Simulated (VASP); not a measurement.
# Os (P6/mmm) in VASP: a series of runs

Os is run at these levels: LDA; tasks: relaxation of cell and atoms.

All numbers are computed with VASP 6.6.1; they aren't measurements. Logs are shortened: lines on timing, memory, paths and dates and some standing lists are left out, and cuts for length are marked.

### Step 1. The cell of the first run

The structure is hexagonal, space group P6/mmm (No. 191). Conventional cell: a = 2.281 Å, b = 2.281 Å, c = 2.144 Å, α = 90.00°, β = 90.00°, γ = 120.00°. Within 2.8 Å of Os (site symmetry 6/mmm) lie 8 Os at 2.14 to 2.28 Å.

This isn't the form of Os at room conditions, which is hcp.

### Step 2. Relaxation of cell and atoms, LDA, target pressure 380 GPa, at which the enthalpy is minimised

Contents of INCAR:

```
  ALGO = Normal
  EDIFF = 1E-7
  EDIFFG = -0.005
  ENCUT = 600
  GGA_COMPAT = False
  IBRION = 2
  ISIF = 3
  ISMEAR = -1
  LASPH = True
  LCHARG = False
  LREAL = False
  LWAVE = False
  NELM = 120
  NELMIN = 4
  NSW = 60
  PREC = Accurate
  PSTRESS = 3800.0
  SIGMA = 0.05
```

Contents of KPOINTS:

```
k-points
0
Gamma
  19 19 18
```

Contents of POSCAR:

```
Os
1.0
    2.2810366596      0.0000000000      0.0000000000
   -1.1405183298      1.9754356942      0.0000000000
    0.0000000000      0.0000000000      2.1441744600
Os
1
Direct
    0.0000000000      0.0000000000      0.0000000000
```

Potentials or basis: VASP PAW LDA potentials, release 64 (Os).

The run is started by

```
cat potpaw_LDA.64/Os/POTCAR > POTCAR
mpirun -np 1 vasp_std > vasp.out
```

OUTCAR:

```text
EDIFF = 1E-7
   EDIFFG = -0.005
   ENCUT = 600
   IBRION = 2
   ISIF = 3
   ISMEAR = -1
   LASPH = True
   LREAL = False
   NELM = 120
   NELMIN = 4
   NSW = 60
   PREC = Accurate
   PSTRESS = 3800.0

 ion  position               nearest neighbor table
   1  0.000  0.000  0.000-

  LATTYP: Found a hexagonal cell.
 ALAT       =     2.2810366596
 C/A-ratio  =     0.9400000000

  Lattice vectors:

 A1 = (   2.2810366596,   0.0000000000,   0.0000000000)
 A2 = (  -1.1405183298,   1.9754356942,   0.0000000000)
 A3 = (   0.0000000000,   0.0000000000,   2.1441744600)

Analysis of symmetry for initial positions (statically):
=====================================================================
 Subroutine PRICEL returns:
 Original cell was already a primitive cell.

 Routine SETGRP: Setting up the symmetry group for a
 hexagonal supercell.

 Subroutine GETGRP returns: Found 24 space group operations
 (whereof 24 operations were pure point group operations)
 out of a pool of 24 trial point group operations.

The static configuration has the point symmetry D_6h.

Analysis of symmetry for dynamics (positions and initial velocities):
=====================================================================
 Subroutine PRICEL returns:
 Original cell was already a primitive cell.

 Routine SETGRP: Setting up the symmetry group for a
 hexagonal supercell.

 Subroutine GETGRP returns: Found 24 space group operations
 (whereof 24 operations were pure point group operations)
 out of a pool of 24 trial point group operations.

The dynamic configuration has the point symmetry D_6h.

 Subroutine INISYM returns: Found 24 space group operations
 (whereof 24 operations are pure point group operations),
 and found     1 'primitive' translations

----------------------------------------------------------------------------------------

                                     Primitive cell

  volume of cell :       9.6617

  direct lattice vectors                    reciprocal lattice vectors
     2.281036660  0.000000000  0.000000000     0.438397163  0.253108720  0.000000000
    -1.140518330  1.975435694  0.000000000     0.000000000  0.506217440  0.000000000
     0.000000000  0.000000000  2.144174460     0.000000000  0.000000000  0.466379961

  length of vectors
     2.281036660  2.281036660  2.144174460     0.506217440  0.506217440  0.466379961

  position of ions in fractional coordinates (direct lattice)
     0.000000000  0.000000000  0.000000000

  ion indices of the primitive-cell ions
   primitive index   ion index
                 1           1

----------------------------------------------------------------------------------------

 KPOINTS: k-points

Automatic generation of k-mesh.
 Grid dimensions read from file:
 generate k-points for:   19   19   18

 Generating k-lattice:

  Cartesian coordinates                     Fractional coordinates (reciprocal lattice)
     0.023073535  0.013321512  0.000000000     0.052631579  0.000000000  0.000000000
     0.000000000  0.026643023  0.000000000     0.000000000  0.052631579  0.000000000
     0.000000000  0.000000000  0.025909998     0.000000000  0.000000000  0.055555556

  Length of vectors
     0.026643023  0.026643023  0.025909998

  Shift w.r.t. Gamma in fractional coordinates (k-lattice)
     0.000000000  0.000000000  0.000000000

 Subroutine IBZKPT returns following result:
 ===========================================

 Found    400 irreducible k-points:

 Following reciprocal coordinates:
            Coordinates               Weight
  0.000000  0.000000  0.000000      1.000000
  0.052632  0.000000  0.000000      6.000000
  0.105263  0.000000  0.000000      6.000000
  0.157895 -0.000000  0.000000      6.000000
  0.210526  0.000000  0.000000      6.000000
  0.263158  0.000000  0.000000      6.000000
[... 16 lines left out ...]
  0.263158  0.105263  0.000000     12.000000
  0.315789  0.105263  0.000000     12.000000
 [... further k-points ...]
   k-points           NKPTS =    400   k-points in BZ     NKDIM =    400   number of bands    NBANDS=      8
   number of dos      NEDOS =    301   number of ions     NIONS =      1
   total plane-waves  NPLWV =   5832
   dimension x,y,z NGX =    18 NGY =   18 NGZ =   18
   dimension x,y,z NGXF=    36 NGYF=   36 NGZF=   36
   ions per type =               1
   NGX,Y,Z   is equivalent  to a cutoff of  13.12, 13.12, 13.96 a.u.
   NGXF,Y,Z  is equivalent  to a cutoff of  26.24, 26.24, 27.91 a.u.
 SYSTEM =  unknown system
   PREC   = accura    normal or accurate (medium, high low for compatibility)
   ISTART =      0    job   : 0-new  1-cont  2-samecut
   ICHARG =      2    charge: 1-file 2-atom 10-const
   ISPIN  =      1    spin polarized calculation?
   LNONCOLLINEAR =      F non collinear calculations
   LSORBIT =      F    spin-orbit coupling
   LASPH  =      T    aspherical Exc in radial PAW
   ENCUT  =  600.0 eV  44.10 Ry    6.64 a.u.   4.56  4.56  4.28*2*pi/ulx,y,z
   NELM   =    120;   NELMIN=  4; NELMDL= -5     # of ELM steps
   EDIFF  = 0.1E-06   stopping-criterion for ELM
   LREAL  =      F    real-space projection
   EDIFFG = -.5E-02   stopping-criterion for IOM
   NSW    =     60    number of steps for IOM
   IBRION =      2    ionic relax: 0-MD 1-quasi-New 2-CG
   NFREE  =      1    steps in history (QN), initial steepest desc. (CG)
   ISIF   =      3    stress and relaxation
   ISYM   =      2    0-nonsym 1-usesym 2-fastsym
   POTIM  = 0.5000    time-step for ionic-motion
   TEBEG  =    0.0;   TEEND  =   0.0 temperature during run
   PSTRESS= 3800.0 pullay stress
   NELECT =       8.0000    total number of electrons
   NUPDOWN=      -1.0000    fix difference up-down
   EMIN   =  10.00;   EMAX   =-10.00  energy-range for DOS
   EFERMI =   0.00;   METHOD = LEGACY
   ISMEAR =    -1;   SIGMA  =   0.05  broadening in eV -4-tet -1-fermi 0-gaus
   EFERMI_NEDOS =   21; number of points for ismear=-14 and -15
   IALGO  =     38    algorithm
   IMIX   =      4    mixing-type and parameters
     AMIX     =   0.40;   BMIX     =  1.00
     AMIX_MAG =   1.60;   BMIX_MAG =  1.00
  volume/ion in A,a.u.               =       9.66        65.20
  Fermi-wavevector in a.u.,A,eV,Ry     =   1.537280  2.905039 32.153707  2.363231
  Thomas-Fermi vector in A             =   2.643811
   LORBIT       =      0    0 simple, 1 ext, 2 COOP (PROOUT), +10 PAW based schemes
   GGA     = CA    functional components
   LHFCALC =     F    Hartree Fock is set to
   AEXX    =    0.0000 exact exchange contribution
   IVDW    =     0    specifies the selected vdW correction
   LEPSILON=     F    determine dielectric tensor
   LRPA    =     F    only Hartree local field effects (RPA)
 conjugate gradient relaxation of ions
 non-spin polarized calculation
  energy-cutoff  :      600.00
  volume of cell :        9.66
 maximum number of plane-waves:       334
   NGX =  9   NGY =  9   NGZ =  9

--------------------------------------- Ionic step        1  -------------------------------------------

 number of electron       7.9999999 magnetization

 Free energy of the ion-electron system (eV)
  ---------------------------------------------------
  ext. energy  EPLUGINS =         0.00000000
  ---------------------------------------------------
  free energy    TOTEN  =        -6.58779901 eV

  energy without entropy =       -6.58108489  energy(sigma->0) =       -6.58444195

------------------------ aborting loop because EDIFF is reached ----------------------------------------

  FORCE on cell =-STRESS in cart. coord.  units (eV):
  Direction    XX          YY          ZZ          XY          YZ          ZX
  --------------------------------------------------------------------------------------
  -------------------------------------------------------------------------------------
  Total       26.1464436     26.1464436     25.1463990      0.0000000     -0.0000000      0.0000000
  in kB     4335.7868772   4335.7868773   4169.9524707      0.0000000     -0.0000000      0.0000000
  external PRESSURE =     480.5087418 kB  Pullay stress =    3800.0000000 kB
[... 22 lines left out ...]
  enthalpy is  TOTEN    =        16.3276459560 eV   P V=       22.9154449703

--------------------------------------- Ionic step        2  -------------------------------------------

 number of electron       8.0000000 magnetization

 E-fermi :   9.1310     XC(G=0): -13.9546

 val. band max:        9.1175074468   @ k =   0.2105   0.1053   0.2222
 cond. band min:       9.1322072467   @ k =   0.3158   0.0526   0.1111
 fundamental gap:      0.0146997999
 Fermi energy:         9.1309648952

 k-point     1 :       0.0000    0.0000    0.0000
  band No.  band energies     occupation
      1      -1.4918      2.00000
      2       2.0142      2.00000
      3       6.1058      2.00000
      4       6.1058      2.00000
      5      12.2449      0.00000
      6      12.2449      0.00000
      7      23.2067      0.00000
      8      26.8790      0.00000
[... 243 lines left out ...]
 k-point    24 :       0.3158    0.1053    0.0000
  band No.  band energies     occupation
      1       1.8273      2.00000
      2       2.9066      2.00000
      3       6.0908      2.00000
      4       9.4097      0.00755
      5      11.3996      0.00000
      6      11.4412      0.00000
      7      19.1990      0.00000
      8      22.9903      0.00000

 [... further k-points ...]
[... 5 lines left out ...]
  --------------------------------------------------------------------------------------
  -------------------------------------------------------------------------------------
  Total        1.7938805      1.7938805      2.5424719     -0.0000000     -0.0000000      0.0000000
  in kB      201.0183776    201.0183777    284.9039219     -0.0000000     -0.0000000      0.0000000
  external PRESSURE =   -3571.0197743 kB  Pullay stress =    3800.0000000 kB
[... 244 lines left out ...]
  enthalpy is  TOTEN    =        16.2877084448 eV   P V=       23.6353684230

--------------------------------------- Ionic step        9  -------------------------------------------

 number of electron       8.0000000 magnetization

 Free energy of the ion-electron system (eV)
  ---------------------------------------------------
  ext. energy  EPLUGINS =         0.00000000
  ---------------------------------------------------
  free energy    TOTEN  =        -7.25341970 eV

  energy without entropy =       -7.24616841  energy(sigma->0) =       -7.24979406

 E-fermi :  15.6185     XC(G=0): -16.0701

 val. band max:       15.6047678042   @ k =   0.2105   0.2105   0.2778
 cond. band min:      15.6192643705   @ k =   0.2105   0.2105   0.1667
 fundamental gap:      0.0144965663
 Fermi energy:        15.6184645039

 k-point     1 :       0.0000    0.0000    0.0000
  band No.  band energies     occupation
      1       1.7438      2.00000
      2       4.5234      2.00000
      3      10.4909      2.00000
      4      10.4909      2.00000
      5      21.0317      0.00000
      6      21.0317      0.00000
      7      29.3043      0.00000
      8      35.5128      0.00000
[... 243 lines left out ...]
 k-point    24 :       0.3158    0.1053    0.0000
  band No.  band energies     occupation
      1       4.9322      2.00000
      2       6.4033      2.00000
      3      12.0420      2.00000
      4      14.9727      2.00000
      5      19.1496      0.00000
      6      19.7902      0.00000
      7      30.1174      0.00000
      8      33.2688      0.00000

 [... further k-points ...]
[... 5 lines left out ...]
  --------------------------------------------------------------------------------------
  -------------------------------------------------------------------------------------
  Total       23.5408939     23.5408939     23.5383255      0.0000000     -0.0000000      0.0000000
  in kB     3800.1027488   3800.1027489   3799.6881564      0.0000000     -0.0000000      0.0000000
  external PRESSURE =      -0.0354486 kB  Pullay stress =    3800.0000000 kB
[... 16 lines left out ...]
  FREE ENERGIE OF THE ION-ELECTRON SYSTEM (eV)
  ---------------------------------------------------
  free  energy   TOTEN  =        -7.2534196966 eV

  energy  without entropy=       -7.2461684136  energy(sigma->0) =       -7.24979406

  enthalpy is  TOTEN    =        16.2868376529 eV   P V=       23.5402573495

 reached required accuracy - stopping structural energy minimisation
```

Run time: 1.9 min. Hardware: 1 thread of Intel Xeon 8481C, shared host; peak memory 0.16 GiB.

Results:

- Free energy: -7.2534 eV
- Relaxed volume: 9.93 Å³/atom
- Relaxed cell: a = 2.306 Å, b = 2.306 Å, c = 2.154 Å, α = 90.00°, β = 90.00°, γ = 120.00°
- Space group after relaxing (to 0.1 Å): P6/mmm (No. 191)
- Energy change on relaxing (the run minimises the enthalpy): -665.6 meV/atom
- Ionic steps: 9
- Pressure after relaxing: 380.0 GPa
- Band gap on the k mesh: zero (bands 4 and 5 overlap by 8.50 eV)

Step by step:
```
step  energy change (eV)  largest force (eV/Å)  pressure (GPa)  volume (Å³)
   1              0.0000                0.0000          428.05         9.66
   2             -4.8234                0.0000           22.90        14.30
   3             -0.8356                0.0000          367.84        10.00
   4             -0.6780                0.0000          379.26         9.93
   5             -0.6651                0.0000          380.19         9.93
   6             -0.6081                0.0000          383.09         9.90
   7             -0.6554                0.0000          380.73         9.92
   8             -0.7599                0.0000          373.17         9.97
   9             -0.6656                0.0000          380.00         9.93
```

Final structure:
```
Os
1.0
     2.30646    0.00000    0.00000
    -1.15323    1.99745    0.00000
     0.00000    0.00000    2.15435
Os
1
Direct
  0.00000 0.00000 0.00000
```

Caveat: the cell is relaxed towards a set pressure, so the run minimises the enthalpy, not the energy; spin-orbit coupling is left out, which moves the levels of the heavy elements.

### Step 3. Relaxation of cell and atoms, LDA, target pressure 380 GPa, at which the enthalpy is minimised

This run uses another cell than the first one, of 9.88 Å³/atom.

Contents of INCAR:

```
ALGO = Normal
EDIFF = 1E-7
EDIFFG = -0.005
ENCUT = 600
GGA = CA
GGA_COMPAT = F
IBRION = 2
ISIF = 3
ISMEAR = -1
LASPH = T
LCHARG = F
LREAL = F
LWAVE = F
NELM = 120
NELMIN = 4
NSW = 32
PREC = Accurate
PSTRESS = 3800.0
SIGMA = 0.05
```

KPOINTS is that of step 2.

Contents of POSCAR:

```
Os
1.0
    2.2966755052      0.0000000000      0.0000000000
   -1.1483377526      1.9889793318      0.0000000000
    0.0000000000      0.0000000000      2.1633120412
Os
1
Direct
    0.0000000000      0.0000000000      0.0000000000
```

Potentials or basis: VASP PAW LDA potentials, release 64 (Os).

The run is started by

```
cat potpaw_LDA.64/Os/POTCAR > POTCAR
mpirun -np 1 vasp_std > vasp.out
```

It took 1.8 min on 1 thread of Intel Xeon 8481C, shared host; peak memory 0.16 GiB.

The run converged. Its results:

```
Free energy                                                : -7.2537 eV
Relaxed volume                                             : 9.93 Å³/atom
Relaxed cell                                               : a = 2.306 Å, b = 2.306 Å, c = 2.154 Å, α = 90.00°, β = 90.00°, γ = 120.00°
Space group after relaxing (to 0.1 Å)                      : P6/mmm (No. 191)
Energy change on relaxing (the run minimises the enthalpy) : -106.5 meV/atom
Ionic steps                                                : 10
Pressure after relaxing                                    : 380.0 GPa
Band gap on the k mesh                                     : zero (bands 4 and 5 overlap by 8.50 eV)
```

The path:
```csv
step,energy change (eV),largest force (eV/Å),pressure (GPa),volume (Å³)
1,0.0000,0.0000,388.03,9.88
2,-1.4114,0.0000,281.40,10.60
3,-0.1649,0.0000,375.94,9.95
4,-0.1566,0.0000,376.55,9.95
5,0.2412,0.0000,403.27,9.79
6,-0.1065,0.0000,380.01,9.93
7,-0.1046,0.0000,380.14,9.92
8,-0.1035,0.0000,380.21,9.92
9,-0.1338,0.0000,378.03,9.94
10,-0.1065,0.0000,380.00,9.93
```

Final structure:
```cif
data_structure
_symmetry_space_group_name_H-M 'P 1'
_symmetry_Int_Tables_number 1
_cell_length_a 2.3065
_cell_length_b 2.3065
_cell_length_c 2.1543
_cell_angle_alpha 90.000
_cell_angle_beta 90.000
_cell_angle_gamma 120.000
_cell_volume 9.93
loop_
_atom_site_label
_atom_site_type_symbol
_atom_site_fract_x
_atom_site_fract_y
_atom_site_fract_z
_atom_site_occupancy
Os1 Os 0.00000 0.00000 0.00000 1
```

Levels at points of the mesh, in eV from the Fermi level:
```csv
k point,band 2,band 3,band 4,band 5,band 6,band 7
"(0.00, 0.00, 0.00)",-11.10,-5.13,-5.13,5.41,5.41,13.69
"(0.00, 0.00, 0.50)",-3.49,-3.49,-1.87,-1.72,-1.72,15.40
```

Caveat: the cell is relaxed towards a set pressure, so the run minimises the enthalpy, not the energy; spin-orbit coupling is left out, which moves the levels of the heavy elements.
